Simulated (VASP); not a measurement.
Set up this calculation in VASP 6.6.1, as the native input.

| Item | Value |
| --- | --- |
| Task | single point |
| Functional | PBE |
| Potentials or basis | VASP PAW PBE potentials, release 64 (Sr_sv, Zr_sv, O) |
| Cutoff | 600 eV |
| k mesh | 3 × 3 × 5 |
| Occupations | gaussian, width 0.15 eV |
| Spin | no spin polarisation |
| Dipole correction | no |
| Further INCAR settings | ALGO = Normal; EDIFF = 1e-06; NBANDS = 25 |

The structure of SrZrO2 lies in POSCAR:

```
SrZrO2
1.0
    3.9796731717     -4.2193379442      0.0000000000
    3.9796731717      4.2193379442      0.0000000000
    0.0000000000      0.0000000000      3.7954837113
Sr Zr O
1 1 2
Direct
    0.5000000000      0.5000000000      0.0000000000
    0.0000000000      0.0000000000      0.0000000000
    0.7713825984      0.2286174016      0.0000000000
    0.2286174016      0.7713825984      0.0000000000
```

The cell was generated, and may not be a known phase.

The input as run:

INCAR

```
PREC = Accurate ; ENCUT = 600
EDIFF = 1E-6 ; ISMEAR = 0
SIGMA = 0.15 ; LREAL = F
LASPH = T ; NELM = 120
ALGO = Normal ; ISIF = 2
LWAVE = F ; LCHARG = F
GGA = PE ; NBANDS = 25
GGA_COMPAT = F
```

KPOINTS

```
Automatic mesh
0
Gamma
  3 3 5
```

Potentials or basis: VASP PAW PBE potentials, release 64 (Sr_sv, Zr_sv, O).

Run with:

```sh
$ cat potpaw_PBE.64/Sr_sv/POTCAR potpaw_PBE.64/Zr_sv/POTCAR potpaw_PBE.64/O/POTCAR > POTCAR
$ mpirun -np 1 vasp_std > vasp.out
```

It gave:

* Pressure: 0.4 GPa
* Largest force: 0.009 eV/Å
* Band gap on the k mesh: zero (bands 17 and 18 overlap by 0.33 eV)

Caveat: the k points lie up to 0.36 Å⁻¹ apart.

It took 36 s on 1 thread of Intel Xeon 8481C (shared host), peak memory 0.27 GiB.
